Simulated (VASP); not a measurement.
Runs of VASP 6.6.1 on MgS. The structure is that of space group Fm-3m (No. 225), or close to it. The cells are those of the table. 

```csv
level,cell,cutoff (eV),gap on the mesh (eV),pressure (GPa)
PBE,"a = 3.661 Å, angles 60.0°, 2 atoms",600,(b),(a)
r2SCAN,"a = 3.716 Å, angles 60.0°, 2 atoms",660,3.37,-2.6
PBE,"a = 3.735 Å, angles 60.0°, 2 atoms",600,2.68,-2.3
r2SCAN,"a = 3.751 Å, angles 60.0°, 2 atoms",660,3.30,-4.5
PBE,"a = 3.622 Å, angles 60.0°, 2 atoms",600,2.88,4.9
```

Alike in all rows: task single point; potentials or basis VASP PAW PBE potentials, release 64 (Mg, S); no spin polarisation; k mesh 8 × 8 × 8; smearing gaussian 0.01 eV.

Q: Estimate the missing entries.

A: (a) 2.1; (b) 2.81.

Caveats: the PAW data sets were made with another functional, which shifts forces and pressure a little (at least some runs); the cell stands under tension (at least some runs); the cell stands under pressure (at least some runs).

A k mesh can miss the band edges.

Wall times with 2 atoms in the input: PBE single point (3 runs), 13 to 32 s each; r2SCAN single point (2 runs), 32 to 60 s each. They ran on one MPI rank of Intel Xeon (Emerald Rapids) or Intel Xeon 8481C. This isn't a like-for-like benchmark. The hosts were shared with other jobs.
